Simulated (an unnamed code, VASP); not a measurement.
**One calculation of KF, two programs**

```
K F
1.0
     3.27520   -0.02773    0.02917
    -0.02773    3.24306   -0.00782
     0.02917   -0.00782    3.25860
K F
1 1
Cartesian
  0.0052 -0.0113 -0.0026
  1.6331 1.6150 1.6426
```

Change from the starting cell: cell sheared at random, sigma 0.01, atoms nudged by 0.01 Å.

Alike in both runs: task single point; functional PBE; k mesh 8 × 8 × 8; occupations gaussian, width 0.05 eV; no spin polarisation.

```csv
,VASP,unnamed code
version,VASP 6.6.1,unnamed code
potentials or method,"VASP PAW PBE potentials, release 64 (K_sv, F)","scalar-relativistic, plane waves, PAW"
plane-wave cutoff (eV),520,420
valence electrons in the cell,16,16
```

```csv
,VASP,unnamed code,unnamed code less VASP
gap on the k mesh at the Fermi level (eV),6.24,6.26,+0.017
least direct gap on the mesh (eV),6.29,6.31,+0.016
pressure (GPa),0.0,0.0,+0.01
"traceless stress, the component that is largest in VASP (GPa)",-0.42,-0.42,+0.001
rms of the force components (eV/Å),0.011,0.010,-0.0006
```

Atom by atom the forces differ by 0.001 eV/Å (rms over components).

Time and hardware:

|  | VASP | unnamed code |
| --- | --- | --- |
| wall time | not given | 4 s |
| run on | 1 core | 4 threads |
| processor | Intel Xeon 6975P-C (Granite Rapids) | Arm Neoverse N1 |
| launch command | `mpirun -np 1 vasp_std > vasp.out` | `dft run input.yaml --threads 4 --pin off --max-ram 5120MiB --backend cpu --events-out ev --progress --plain --runs-dir out` |

Each run was timed once on a shared host, so it is rough. A time includes anything else that the run computed. The unnamed code was a development build.
